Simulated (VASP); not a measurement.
Sn:

```
CELL_PARAMETERS angstrom
-2.94014 2.94014 1.59930
2.94014 -2.94014 1.59930
2.94014 2.94014 -1.59930
ATOMIC_POSITIONS crystal
Sn 0.75000 0.25000 0.50000
Sn 0.00000 0.00000 0.00000
```

| Quantity | Value |
| --- | --- |
| Program | VASP 6.6.1 |
| Task | relaxation of cell and atoms |
| Functional | PBEsol |
| Potentials or basis | VASP PAW PBE potentials, release 64 (Sn_d) |
| Cutoff | 600 eV |
| k mesh | 14 × 14 × 14 |
| Occupations | gaussian, width 0.1 eV |
| Spin | no spin polarisation |

At the start: pressure -1.4 GPa; volume 27.65 Å³/atom.

**Question.** Where does the relaxation end?

**Answer.** Over 7 steps the energy falls by 3.7 meV/atom and the volume is 26.87 Å³/atom (-2.8 %); space group I4_1/amd (No. 141, to 0.1 Å) before and after.

Step by step:
```csv
step,energy change (eV),largest force (eV/Å),pressure (GPa),volume (Å³)
1,0.0000,0.0000,-1.44,55.30
2,-0.0069,0.0000,0.43,53.34
3,-0.0074,0.0000,0.01,53.73
4,-0.0074,0.0000,-0.07,53.76
5,-0.0075,0.0000,0.00,53.76
6,-0.0075,0.0000,0.03,53.74
7,-0.0075,0.0000,-0.01,53.75
```

Final structure:
```
Sn
1.0
    -2.90859    2.90859    1.58826
     2.90859   -2.90859    1.58826
     2.90859    2.90859   -1.58826
Sn
2
Direct
  0.75000 0.25000 0.50000
  0.00000 0.00000 0.00000
```

Caveat: the PAW data sets were made with another functional, which shifts forces and pressure a little.

Run time: the PBEsol cell relaxation behind this (2 atoms in its input) took 22 min of wall time on one MPI rank of Intel Xeon Platinum 8259CL (Skylake/Cascade Lake). Command: `mpirun -np 1 vasp_std > vasp.out`. The host was shared with other jobs.
